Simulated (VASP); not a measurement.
Write the native input for VASP 6.6.1 that does the following.

```
Task                   : single point
Functional             : PBE
Potentials or basis    : VASP PAW PBE potentials, release 64 (Ge_d, S)
Cutoff                 : 520 eV
k mesh                 : 4 × 4 × 4
Occupations            : gaussian, width 0.1 eV
Spin                   : no spin polarisation
Dipole correction      : no
Further INCAR settings : ALGO = Normal; EDIFF = 1e-06; NBANDS = 47
```

The structure of Ge5S lies in POSCAR:

```
Ge5S
1.0
    5.8070656400      0.0000000000      0.0000000000
    0.0000000000      5.8070656400      0.0000000000
    0.0000000000      0.0000000000      3.7779824200
Ge S
5 1
Direct
    0.7927053200      0.5000000000      0.0000000000
    0.2072946800      0.5000000000      0.0000000000
    0.5000000000      0.7927053200      0.0000000000
    0.5000000000      0.2072946800      0.0000000000
    0.5000000000      0.5000000000      0.0000000000
    0.0000000000      0.0000000000      0.5000000000
```

The cell was generated, and may not be a known phase.

One way to write it, as run:

INCAR

```
PREC     = Accurate       # precision mode
ENCUT    = 520            # plane-wave cutoff, eV
EDIFF    = 1E-6           # SCF threshold, eV
ISMEAR   = 0              # smearing method
SIGMA    = 0.1            # smearing width, eV
LREAL    = F              # projectors in reciprocal space
LASPH    = T              # aspherical terms in the spheres
NELM     = 100            # most SCF steps
ALGO     = Normal         # electronic algorithm
ISIF     = 2              # what is computed and relaxed
LWAVE    = F              # write WAVECAR
LCHARG   = F              # write CHGCAR
GGA      = PE             # functional
NBANDS   = 47             # bands
```

KPOINTS

```
regular mesh
0
Gamma
  4 4 4
```

Potentials or basis: VASP PAW PBE potentials, release 64 (Ge_d, S).

The run is started by

```console
$ cat potpaw_PBE.64/Ge_d/POTCAR potpaw_PBE.64/S/POTCAR > POTCAR
$ mpirun -np 1 vasp_std > vasp.out
```

It gave:

```json
{
 "Pressure": "91.7 GPa",
 "Largest force": "31.787 eV/Å",
 "Band gap on the k mesh": "zero (bands 38 and 39 overlap by 2.76 eV)"
}
```

Caveat: the k points lie up to 0.42 Å⁻¹ apart, too coarse for converged energies and pressures of a metal; forces of over 1 eV/Å act on the atoms, so gaps and moduli don't describe the material at rest.

Run time: 94 s on 1 thread of Intel(R) Xeon(R) 6975P-C (Granite Rapids), with other jobs on the host, peak memory 0.27 GiB.
